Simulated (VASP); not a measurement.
A run of VASP 6.6.1 is set up as follows.

Contents of INCAR:

```
SYSTEM = HgTe
  PREC = Accurate
  ENCUT = 500
  EDIFF = 1E-8
  ISMEAR = 0
  SIGMA = 0.01
  LREAL = .False.
  LASPH = .True.
  NELM = 120
  ALGO = Normal
  ISIF = 2
  LWAVE = .False.
  LCHARG = .False.
  GGA = PS
  IBRION = 8
  NSW = 1
  LEPSILON = .True.
  GGA_COMPAT = .False.
```

Contents of KPOINTS:

```
regular mesh
0
Gamma
  6 6 6
  0 0 0
```

POSCAR

```
HgTe
1.0
    0.0000000000      3.2145000000      3.2145000000
    3.2145000000      0.0000000000      3.2145000000
    3.2145000000      3.2145000000      0.0000000000
Hg Te
1 1
Direct
    0.0000000000      0.0000000000      0.0000000000
    0.2500000000      0.2500000000      0.2500000000
```

Potentials or basis: VASP PAW PBE potentials, release 64 (Hg, Te).

Run with:

```bash
$ cat potpaw_PBE.64/Hg/POTCAR potpaw_PBE.64/Te/POTCAR > POTCAR
$ mpirun -np 1 vasp_std > vasp.out
```

Problem. Estimate the electronic dielectric tensor (diagonal).

Solution. 22.04.

Problem. Predict the Born charges (mean of the diagonal).

Solution. Hg +3.32; Te -3.32 e.

Problem. What does it give for the highest phonon frequency at Γ, LO-TO splitting left out?

Solution. 118 cm⁻¹.

Phonon frequencies in cm⁻¹ (negative: imaginary):
```tsv
q point	frequencies
(0.000, 0.000, 0.000)	0 0 0 118 118 118
```

Caveat: the cell stands under pressure or tension, which shifts response properties.

The PBEsol phonon run behind this took 7.4 min of wall time on one MPI rank of Intel Xeon 8481C. The host was shared, so the time is rough.
